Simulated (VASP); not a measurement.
Input of a VASP 6.6.1 run:

The input INCAR:

```
ALGO = Normal ; EDIFF = 1E-7
ENCUT = 520 ; GGA = PE
ISIF = 2 ; ISMEAR = 0
LASPH = T ; LCHARG = F
LREAL = Auto ; LWAVE = F
NBANDS = 88 ; NELM = 60
PREC = Accurate ; SIGMA = 0.05
```

Contents of KPOINTS:

```
k-points
0
Gamma
  1 1 19
```

Contents of POSCAR:

```
AlNi
1.0
   19.1000000000      0.0000000000      0.0000000000
    0.0000000000     19.4000000000      0.0000000000
    0.0000000000      0.0000000000      2.8930835297
Al Ni
11 11
Direct
    0.2349269017      0.5372820042      0.0000000000
    0.3863972436      0.3881539873      0.0000000000
    0.3863972436      0.5372820042      0.0000000000
    0.3863972436      0.6864100212      0.0000000000
    0.5378675855      0.2390259703      0.0000000000
    0.5378675855      0.3881539873      0.0000000000
    0.5378675855      0.5372820042      0.0000000000
    0.5378675855      0.6864100212      0.0000000000
    0.6893379273      0.3881539873      0.0000000000
    0.6893379273      0.5372820042      0.0000000000
    0.6893379273      0.6864100212      0.0000000000
    0.3106620727      0.3135899788      0.5000000000
    0.3106620727      0.4627179958      0.5000000000
    0.3106620727      0.6118460127      0.5000000000
    0.4621324145      0.3135899788      0.5000000000
    0.4621324145      0.4627179958      0.5000000000
    0.4621324145      0.6118460127      0.5000000000
    0.4621324145      0.7609740297      0.5000000000
    0.6136027564      0.3135899788      0.5000000000
    0.6136027564      0.4627179958      0.5000000000
    0.6136027564      0.6118460127      0.5000000000
    0.7650730983      0.4627179958      0.5000000000
```

Potentials or basis: VASP PAW PBE potentials, release 64 (Al, Ni).

Run with:

```console
$ cat potpaw_PBE.64/Al/POTCAR potpaw_PBE.64/Ni/POTCAR > POTCAR
$ mpirun -np 1 vasp_std > vasp.out
```

(1) Estimate the largest force.

(2) What does it give for the band gap on the k mesh?

## Answers

(1) 1.620 eV/Å.

(2) zero (an odd number of electrons rules out a gap without spin polarisation).

The PBE single point behind this (22 atoms in its input) took 42 min on one MPI rank of Intel Xeon 6975P-C (Granite Rapids). The host was shared with other jobs.
